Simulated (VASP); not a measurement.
# SnO2 (Pnnm) in VASP: notebook

Aim: see how the results for SnO2 move with the level of theory and the settings. Levels: revPBE+D3(BJ), LDA. Tasks: relaxation of cell and atoms.

Everything below comes from runs of VASP 6.6.1. Logs are shortened: lines on timing, memory, paths and dates and some standing lists are left out, and cuts for length are marked.

## Step 1: The cell of the first run

It takes space group Pnnm (No. 58, orthorhombic). The conventional cell has a = 4.788 Å, b = 4.867 Å, c = 3.241 Å, α = 90.00°, β = 90.00°, γ = 90.00°. Sn (site symmetry 2/m) has 6 O at 2.09 to 2.10 Å within 2.8 Å. Within 2.8 Å of O (site symmetry m) lie 3 Sn at 2.09 to 2.10 Å and 1 O at 2.65 Å.

## Step 2: Relaxation of cell and atoms, revPBE+D3(BJ)

INCAR

```
SYSTEM = SnO2
PREC = Accurate
ENCUT = 600
EDIFF = 1E-6
ISMEAR = -1
SIGMA = 0.05
LREAL = .FALSE.
LASPH = .TRUE.
NELM = 80
ALGO = Normal
ISIF = 3
LWAVE = .FALSE.
LCHARG = .FALSE.
GGA = RE
IVDW = 12
IBRION = 2
NSW = 60
EDIFFG = -0.01
```

KPOINTS

```
Automatic mesh
0
G
  6 6 8
  0 0 0
```

POSCAR

```
SnO2
1.0
    4.7880040000      0.0000000000      0.0000000000
    0.0000000000      4.8665820000      0.0000000000
    0.0000000000      0.0000000000      3.2408980000
Sn O
2 4
Direct
    0.0000000000      0.0000000000      0.0000000000
    0.5000000000      0.5000000000      0.5000000000
    0.7081450000      0.6789580000      0.0000000000
    0.2081450000      0.8210420000      0.5000000000
    0.7918550000      0.1789580000      0.5000000000
    0.2918550000      0.3210420000      0.0000000000
```

Potentials or basis: VASP PAW PBE potentials, release 64 (Sn_d, O).

The run is started by

```sh
$ cat potpaw_PBE.64/Sn_d/POTCAR potpaw_PBE.64/O/POTCAR > POTCAR
$ mpirun -np 1 vasp_std > vasp.out
```

OUTCAR:

```text
SYSTEM = SnO2
   PREC = Accurate
   ENCUT = 600
   EDIFF = 1E-6
   ISMEAR = -1
   LREAL = .FALSE.
   LASPH = .TRUE.
   NELM = 80
   ISIF = 3
   GGA = RE
   IVDW = 12
   IBRION = 2
   NSW = 60
   EDIFFG = -0.01
 IVDW          = 12

 ion  position               nearest neighbor table
   1  0.000  0.000  0.000-   4 2.09   5 2.09   4 2.09   5 2.09   3 2.10   6 2.10
   2  0.500  0.500  0.500-   3 2.09   6 2.09   3 2.09   6 2.09   5 2.10   4 2.10
   3  0.708  0.679  0.000-   2 2.09   2 2.09   1 2.10
   4  0.208  0.821  0.500-   1 2.09   1 2.09   2 2.10
   5  0.792  0.179  0.500-   1 2.09   1 2.09   2 2.10
   6  0.292  0.321  0.000-   2 2.09   2 2.09   1 2.10

  LATTYP: Found a simple orthorhombic cell.
 ALAT       =     3.2408980000
 B/A-ratio  =     1.4773695439
 C/A-ratio  =     1.5016152930

  Lattice vectors:

 A1 = (   0.0000000000,   0.0000000000,   3.2408980000)
 A2 = (   4.7880040000,   0.0000000000,   0.0000000000)
 A3 = (   0.0000000000,   4.8665820000,   0.0000000000)

Analysis of symmetry for initial positions (statically):
=====================================================================
 Subroutine PRICEL returns:
 Original cell was already a primitive cell.

 Routine SETGRP: Setting up the symmetry group for a
 simple orthorhombic supercell.

 Subroutine GETGRP returns: Found  8 space group operations
 (whereof  4 operations were pure point group operations)
 out of a pool of  8 trial point group operations.

The static configuration has the point symmetry C_2h.
 The point group associated with its full space group is D_2h.

Analysis of symmetry for dynamics (positions and initial velocities):
=====================================================================
 Subroutine PRICEL returns:
 Original cell was already a primitive cell.

 Routine SETGRP: Setting up the symmetry group for a
 simple orthorhombic supercell.

 Subroutine GETGRP returns: Found  8 space group operations
 (whereof  4 operations were pure point group operations)
 out of a pool of  8 trial point group operations.

The dynamic configuration has the point symmetry C_2h.
 The point group associated with its full space group is D_2h.

 Subroutine INISYM returns: Found  8 space group operations
 (whereof  4 operations are pure point group operations),
 and found     1 'primitive' translations

----------------------------------------------------------------------------------------

                                     Primitive cell

  volume of cell :      75.5169

  direct lattice vectors                    reciprocal lattice vectors
     4.788004000  0.000000000  0.000000000     0.208855298  0.000000000  0.000000000
     0.000000000  4.866582000  0.000000000     0.000000000  0.205483027  0.000000000
     0.000000000  0.000000000  3.240898000     0.000000000  0.000000000  0.308556456

  length of vectors
     4.788004000  4.866582000  3.240898000     0.208855298  0.205483027  0.308556456

  position of ions in fractional coordinates (direct lattice)
     0.000000000  0.000000000  0.000000000
     0.500000000  0.500000000  0.500000000
     0.708145000  0.678958000  0.000000000
     0.208145000  0.821042000  0.500000000
     0.791855000  0.178958000  0.500000000
     0.291855000  0.321042000  0.000000000

  ion indices of the primitive-cell ions
   primitive index   ion index
                 1           1
                 2           2
                 3           3
                 4           4
                 5           5
                 6           6

----------------------------------------------------------------------------------------

 KPOINTS: Automatic mesh

Automatic generation of k-mesh.
 Grid dimensions read from file:
 generate k-points for:    6    6    8

 Generating k-lattice:

  Cartesian coordinates                     Fractional coordinates (reciprocal lattice)
     0.034809216  0.000000000  0.000000000     0.166666667  0.000000000  0.000000000
     0.000000000  0.034247171  0.000000000     0.000000000  0.166666667  0.000000000
     0.000000000  0.000000000  0.038569557     0.000000000  0.000000000  0.125000000

  Length of vectors
     0.034809216  0.034247171  0.038569557

  Shift w.r.t. Gamma in fractional coordinates (k-lattice)
     0.000000000  0.000000000  0.000000000

 Subroutine IBZKPT returns following result:
 ===========================================

 Found     80 irreducible k-points:

 Following reciprocal coordinates:
            Coordinates               Weight
  0.000000  0.000000  0.000000      1.000000
  0.166667  0.000000  0.000000      2.000000
  0.333333  0.000000  0.000000      2.000000
  0.500000  0.000000  0.000000      1.000000
  0.000000  0.166667  0.000000      2.000000
  0.166667  0.166667  0.000000      4.000000
[... 16 lines left out ...]
  0.333333  0.166667  0.125000      8.000000
  0.500000  0.166667  0.125000      4.000000
 [... further k-points ...]
   k-points           NKPTS =     80   k-points in BZ     NKDIM =     80   number of bands    NBANDS=     31
   number of dos      NEDOS =    301   number of ions     NIONS =      6
   total plane-waves  NPLWV =  44800
   dimension x,y,z NGX =    40 NGY =   40 NGZ =   28
   dimension x,y,z NGXF=    80 NGYF=   80 NGZF=   56
   ions per type =               2   4
   NGX,Y,Z   is equivalent  to a cutoff of  13.89, 13.66, 14.36 a.u.
   NGXF,Y,Z  is equivalent  to a cutoff of  27.78, 27.33, 28.73 a.u.
 SYSTEM =  SnO2
   PREC   = accura    normal or accurate (medium, high low for compatibility)
   ISTART =      0    job   : 0-new  1-cont  2-samecut
   ICHARG =      2    charge: 1-file 2-atom 10-const
   ISPIN  =      1    spin polarized calculation?
   LNONCOLLINEAR =      F non collinear calculations
   LSORBIT =      F    spin-orbit coupling
   LASPH  =      T    aspherical Exc in radial PAW
   ENCUT  =  600.0 eV  44.10 Ry    6.64 a.u.   9.56  9.72  6.47*2*pi/ulx,y,z
   NELM   =     80;   NELMIN=  2; NELMDL= -5     # of ELM steps
   EDIFF  = 0.1E-05   stopping-criterion for ELM
   LREAL  =      F    real-space projection
   EDIFFG = -.1E-01   stopping-criterion for IOM
   NSW    =     60    number of steps for IOM
   IBRION =      2    ionic relax: 0-MD 1-quasi-New 2-CG
   NFREE  =      1    steps in history (QN), initial steepest desc. (CG)
   ISIF   =      3    stress and relaxation
   ISYM   =      2    0-nonsym 1-usesym 2-fastsym
   POTIM  = 0.5000    time-step for ionic-motion
   TEBEG  =    0.0;   TEEND  =   0.0 temperature during run
   PSTRESS=    0.0 pullay stress
   NELECT =      52.0000    total number of electrons
   NUPDOWN=      -1.0000    fix difference up-down
   EMIN   =  10.00;   EMAX   =-10.00  energy-range for DOS
   EFERMI =   0.00;   METHOD = LEGACY
   ISMEAR =    -1;   SIGMA  =   0.05  broadening in eV -4-tet -1-fermi 0-gaus
   EFERMI_NEDOS =   21; number of points for ismear=-14 and -15
   IALGO  =     38    algorithm
   IMIX   =      4    mixing-type and parameters
     AMIX     =   0.40;   BMIX     =  1.00
     AMIX_MAG =   1.60;   BMIX_MAG =  1.00
  volume/ion in A,a.u.               =      12.59        84.94
  Fermi-wavevector in a.u.,A,eV,Ry     =   1.445644  2.731871 28.434627  2.089886
  Thomas-Fermi vector in A             =   2.563802
   LORBIT       =      0    0 simple, 1 ext, 2 COOP (PROOUT), +10 PAW based schemes
   GGA     = RE    functional components
   LHFCALC =     F    Hartree Fock is set to
   AEXX    =    0.0000 exact exchange contribution
   IVDW    =    12    specifies the selected vdW correction
   LEPSILON=     F    determine dielectric tensor
   LRPA    =     F    only Hartree local field effects (RPA)
 conjugate gradient relaxation of ions
 non-spin polarized calculation
  energy-cutoff  :      600.00
  volume of cell :       75.52
 maximum number of plane-waves:      2552
 NGX is ok and might be reduce to    40

--------------------------------------- Ionic step        1  -------------------------------------------

 number of electron      51.9999998 magnetization

 Free energy of the ion-electron system (eV)
  ---------------------------------------------------
  ext. energy  EPLUGINS =         0.00000000
  ---------------------------------------------------
  free energy    TOTEN  =       -35.24374430 eV

  energy without entropy =      -35.24374162  energy(sigma->0) =      -35.24374296

------------------------ aborting loop because EDIFF is reached ----------------------------------------

 Edisp (eV)   -2.44659

 E8    (eV) :    -1.6334

  FORCE on cell =-STRESS in cart. coord.  units (eV):
  Direction    XX          YY          ZZ          XY          YZ          ZX
  --------------------------------------------------------------------------------------
  -------------------------------------------------------------------------------------
  Total      -1.32048    -1.38420    -1.25757    -0.00000     0.00000     0.00000
  in kB     -28.01544   -29.36749   -26.68082    -0.00000     0.00000     0.00000
  external pressure =      -28.02 kB  Pullay stress =        0.00 kB
[... 109 lines left out ...]
  FREE ENERGIE OF THE ION-ELECTRON SYSTEM (eV)
  ---------------------------------------------------
  free  energy   TOTEN  =       -37.7015011259 eV

  energy  without entropy=      -37.7015005043  energy(sigma->0) =      -37.70150082

[... ionic steps 4 to 21 ...]

--------------------------------------- Ionic step       22  -------------------------------------------

 number of electron      52.0000004 magnetization

------------------------ aborting loop because EDIFF is reached ----------------------------------------

 Edisp (eV)   -2.48423

 E8    (eV) :    -1.6586
[... 77 lines left out ...]
  energy  without entropy=      -37.7095151329  energy(sigma->0) =      -37.70951607

--------------------------------------- Ionic step       24  -------------------------------------------

 number of electron      52.0000004 magnetization

 Free energy of the ion-electron system (eV)
  ---------------------------------------------------
  ext. energy  EPLUGINS =         0.00000000
  ---------------------------------------------------
  free energy    TOTEN  =       -35.22410407 eV

  energy without entropy =      -35.22410228  energy(sigma->0) =      -35.22410318

 E-fermi :   6.2411     XC(G=0): -10.8673

 val. band max:        5.8005160658   @ k =   0.0000   0.0000   0.0000
 cond. band min:       6.6552195884   @ k =   0.0000   0.0000   0.0000
 fundamental gap:      0.8547035226
 Fermi energy:         6.2410917384

 k-point     1 :       0.0000    0.0000    0.0000
  band No.  band energies     occupation
      1     -15.2942      2.00000
      2     -14.5798      2.00000
      3     -14.3955      2.00000
      4     -14.3632      2.00000
      5     -14.3631      2.00000
      6     -14.3102      2.00000
[... 805 lines left out ...]
     30      13.3778      0.00000
     31      15.9341      0.00000

 [... further k-points ...]

------------------------ aborting loop because EDIFF is reached ----------------------------------------

 Edisp (eV)   -2.48545

 E8    (eV) :    -1.6595

  FORCE on cell =-STRESS in cart. coord.  units (eV):
  Direction    XX          YY          ZZ          XY          YZ          ZX
  --------------------------------------------------------------------------------------
  -------------------------------------------------------------------------------------
  Total       0.03171     0.00939    -0.01525    -0.00000     0.00000     0.00000
  in kB       0.68287     0.20221    -0.32837    -0.00000     0.00000     0.00000
  external pressure =        0.19 kB  Pullay stress =        0.00 kB
[... 21 lines left out ...]
  FREE ENERGIE OF THE ION-ELECTRON SYSTEM (eV)
  ---------------------------------------------------
  free  energy   TOTEN  =       -37.7095528719 eV

  energy  without entropy=      -37.7095510801  energy(sigma->0) =      -37.70955198

 reached required accuracy - stopping structural energy minimisation
```

It took 16 min on 1 thread of Intel Xeon 6975P-C (Granite Rapids), shared host; peak memory 0.35 GiB.

Results:

| Quantity | Value |
| --- | --- |
| Free energy | -37.7096 eV |
| Relaxed volume | 12.40 Å³/atom |
| Relaxed cell | a = 4.794 Å, b = 4.795 Å, c = 3.236 Å, α = 90.00°, β = 90.00°, γ = 90.00° |
| Space group after relaxing (to 0.1 Å) | P4_2/mnm (No. 136) |
| Energy gained by relaxing | 3.2 meV/atom |
| Ionic steps | 24 |
| Pressure after relaxing | 0.0 GPa |
| Band gap on the k mesh | 0.85 eV |
| Dispersion energy per atom | -0.414 eV |

Step by step:
| step | energy change (eV) | largest force (eV/Å) | pressure (GPa) | volume (Å³) |
| --- | --- | --- | --- | --- |
| 1 | 0.0000 | 0.0655 | -2.80 | 75.52 |
| 2 | -0.0005 | 0.1128 | 3.10 | 73.14 |
| 3 | -0.0112 | 0.0839 | 0.08 | 74.29 |
| 4 | -0.0125 | 0.0383 | 0.05 | 74.23 |
| 5 | -0.0126 | 0.0448 | 0.05 | 74.21 |
| 6 | -0.0129 | 0.0393 | -0.04 | 74.24 |
| 7 | -0.0135 | 0.0349 | -0.22 | 74.33 |
| 8 | -0.0136 | 0.0398 | -0.33 | 74.36 |
| 9 | -0.0138 | 0.0418 | -0.24 | 74.34 |
| 10 | -0.0142 | 0.0451 | -0.09 | 74.29 |
| 11 | -0.0147 | 0.0577 | 0.24 | 74.18 |
| 12 | -0.0147 | 0.0891 | 0.89 | 73.97 |
| 13 | -0.0148 | 0.0720 | 0.54 | 74.08 |
| 14 | -0.0151 | 0.0685 | 0.52 | 74.09 |
| 15 | -0.0159 | 0.0583 | 0.47 | 74.13 |
| 16 | -0.0171 | 0.0386 | 0.36 | 74.20 |
| 17 | -0.0185 | 0.0079 | 0.11 | 74.33 |
| 18 | -0.0174 | 0.0844 | -0.51 | 74.60 |
| 19 | -0.0188 | 0.0282 | -0.09 | 74.42 |
| 20 | -0.0189 | 0.0156 | -0.01 | 74.40 |
| 21 | -0.0191 | 0.0052 | 0.11 | 74.36 |
| 22 | -0.0192 | 0.0022 | -0.07 | 74.43 |
| 23 | -0.0192 | 0.0017 | -0.12 | 74.44 |
| 24 | -0.0192 | 0.0015 | 0.02 | 74.39 |

Final structure:
```yaml
crystal:
  lattice:
    - [4.79442, 0.00000, 0.00000]
    - [0.00000, 4.79492, 0.00000]
    - [0.00000, 0.00000, 3.23611]
  atoms:
    - { symbol: Sn, position: [0.00000, 0.00000, 0.00000] }
    - { symbol: Sn, position: [0.50000, 0.50000, 0.50000] }
    - { symbol: O, position: [0.69375, 0.69425, 0.00000] }
    - { symbol: O, position: [0.19375, 0.80575, 0.50000] }
    - { symbol: O, position: [0.80625, 0.19425, 0.50000] }
    - { symbol: O, position: [0.30625, 0.30575, 0.00000] }
```

Caveat: the PAW data sets were made with another functional, which shifts forces and pressure a little; spin-orbit coupling is left out, which moves the levels of the heavy elements.

## Step 3: Relaxation of cell and atoms, LDA

INCAR

```
ALGO = Normal
EDIFF = 1E-6
EDIFFG = -0.01
ENCUT = 600
GGA = CA
IBRION = 2
ISIF = 3
ISMEAR = -1
LASPH = True
LCHARG = False
LREAL = False
LWAVE = False
NELM = 60
NSW = 80
PREC = Accurate
SIGMA = 0.05
```

KPOINTS

```
k-points
0
Gamma
  5 5 6
```

POSCAR is that of step 2.

Potentials or basis: VASP PAW LDA potentials, release 64 (Sn_d, O).

The run is started by

```sh
$ cat potpaw_LDA.64/Sn_d/POTCAR potpaw_LDA.64/O/POTCAR > POTCAR
$ mpirun -np 1 vasp_std > vasp.out
```

Wall time 14 min (1 thread of Intel Xeon Platinum 8259CL at 2.50GHz (Skylake/Cascade Lake), shared host); peak memory 0.24 GiB.

It converged, with:

```yaml
Free_energy: -42.3021 eV
Relaxed_volume: 11.90 Å³/atom
Relaxed_cell: a = 4.729 Å, b = 4.726 Å, c = 3.196 Å, α = 90.00°, β = 90.00°, γ = 90.00°
Space_group_after_relaxing_to_0.1_Å: P4_2/mnm (No. 136)
Energy_gained_by_relaxing: 26.4 meV/atom
Ionic_steps: 22
Pressure_after_relaxing: 0.0 GPa
Band_gap_on_the_k_mesh: 1.15 eV
```

Forces in eV/Å, atoms in the order of the input:
```
Sn   0.000  0.000  0.000
Sn   0.000  0.000  0.000
O   -0.001  0.002  0.000
O   -0.001 -0.002  0.000
O    0.001  0.002  0.000
O    0.001 -0.002  0.000
```

Stress tensor (GPa, compression positive):
```
-0.07  0.00  0.00
 0.00  0.01  0.00
 0.00  0.00  0.05
```

Step by step:
```tsv
step	energy change (eV)	largest force (eV/Å)	pressure (GPa)	volume (Å³)
1	0.0000	0.1516	-10.58	75.52
2	0.1022	0.5766	17.31	66.79
3	-0.1427	0.1586	-0.31	71.54
4	-0.1427	0.1637	-0.04	71.47
5	-0.1486	0.0547	0.09	71.24
6	-0.1486	0.0643	0.13	71.21
7	-0.1493	0.0544	-0.11	71.28
8	-0.1495	0.0588	-0.71	71.48
9	-0.1498	0.0517	-0.46	71.40
10	-0.1501	0.0527	-0.29	71.36
11	-0.1508	0.0679	0.08	71.24
12	-0.1506	0.1207	0.88	71.01
13	-0.1510	0.0878	0.40	71.15
14	-0.1515	0.0824	0.38	71.16
15	-0.1529	0.0667	0.35	71.19
16	-0.1551	0.0390	0.27	71.24
17	-0.1575	0.0375	0.02	71.35
18	-0.1577	0.0598	-0.11	71.40
19	-0.1581	0.0097	0.24	71.33
20	-0.1582	0.0074	0.14	71.35
21	-0.1582	0.0064	-0.18	71.46
22	-0.1582	0.0020	0.00	71.41
```

Final structure:
```cif
data_structure
_symmetry_space_group_name_H-M 'P 1'
_symmetry_Int_Tables_number 1
_cell_length_a 4.7288
_cell_length_b 4.7260
_cell_length_c 3.1955
_cell_angle_alpha 90.000
_cell_angle_beta 90.000
_cell_angle_gamma 90.000
_cell_volume 71.41
loop_
_atom_site_label
_atom_site_type_symbol
_atom_site_fract_x
_atom_site_fract_y
_atom_site_fract_z
_atom_site_occupancy
Sn1 Sn 0.00000 0.00000 0.00000 1
Sn2 Sn 0.50000 0.50000 0.50000 1
O1 O 0.69434 0.69358 0.00000 1
O2 O 0.19434 0.80642 0.50000 1
O3 O 0.80566 0.19358 0.50000 1
O4 O 0.30566 0.30642 0.00000 1
```

Levels at points of the mesh, in eV from the valence-band top:
| k point | band 24 | band 25 | band 26 | band 27 | band 28 | band 29 |
| --- | --- | --- | --- | --- | --- | --- |
| (0.00, 0.00, 0.00) | -0.81 | -0.80 | 0.00 | 1.15 | 5.92 | 6.05 |
| (0.00, 0.00, 0.50) | -1.72 | -1.28 | -1.28 | 6.03 | 6.03 | 9.52 |

Caveat: spin-orbit coupling is left out, which moves the levels of the heavy elements.
